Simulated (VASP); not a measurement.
Here is a VASP 6.6.1 calculation.

File INCAR:

```
ALGO     = Normal         # electronic algorithm
EDIFF    = 1E-6           # SCF threshold, eV
ENCUT    = 520            # plane-wave cutoff, eV
GGA      = PS             # functional
ISIF     = 2              # what is computed and relaxed
ISMEAR   = 0              # smearing method
LASPH    = True           # aspherical terms in the spheres
LCHARG   = False          # write CHGCAR
LREAL    = False          # projectors in reciprocal space
LWAVE    = False          # write WAVECAR
NBANDS   = 68             # bands
NELM     = 80             # most SCF steps
PREC     = Accurate       # precision mode
SIGMA    = 0.1            # smearing width, eV
```

Contents of KPOINTS:

```
k-points
0
Gamma
  8 8 8
```

Contents of POSCAR:

```
Ti2C
1.0
    0.0000000000      4.1463327820      4.1463327820
    4.1463327820      0.0000000000      4.1463327820
    4.2713958067      4.2713958067     -0.1250630246
Ti C
8 4
Direct
    0.8630107900      0.3788168543      0.3793555013
    0.3788168543      0.3788168543      0.3793555013
    0.3808979171      0.3808979171      0.8573062486
    0.8711831457      0.3869892100      0.8706444987
    0.8711831457      0.8711831457      0.8706444987
    0.3869892100      0.8711831457      0.8706444987
    0.8691020829      0.8691020829      0.3926937514
    0.3788168543      0.8630107900      0.3793555013
    0.6250000000      0.6250000000      0.6250000000
    0.1250000000      0.6250000000      0.6250000000
    0.6250000000      0.6250000000      0.1250000000
    0.6250000000      0.1250000000      0.6250000000
```

Potentials or basis: VASP PAW PBE potentials, release 64 (Ti_sv, C).

The run is started by

```bash
$ cat potpaw_PBE.64/Ti_sv/POTCAR potpaw_PBE.64/C/POTCAR > POTCAR
$ mpirun -np 1 vasp_std > vasp.out
```

(1) What does it give for the largest force?

(2) Estimate the band gap on the k mesh.

(3) Estimate the pressure.

Results:

(1) 0.028 eV/Å.

(2) zero (bands 56 and 57 overlap by 0.47 eV).

(3) 8.0 GPa.

Caveat: the cell differs from its parent crystal (biaxial strain in the a-b plane: -3.0 %, then relaxed in part); the cell stands under pressure; the PAW data sets were made with another functional, which shifts forces and pressure a little.

The PBEsol single point behind this (12 atoms in its input) took 9.5 min of wall time on one MPI rank of Intel Xeon 6975P-C (Granite Rapids). The host was shared, so the time is rough.
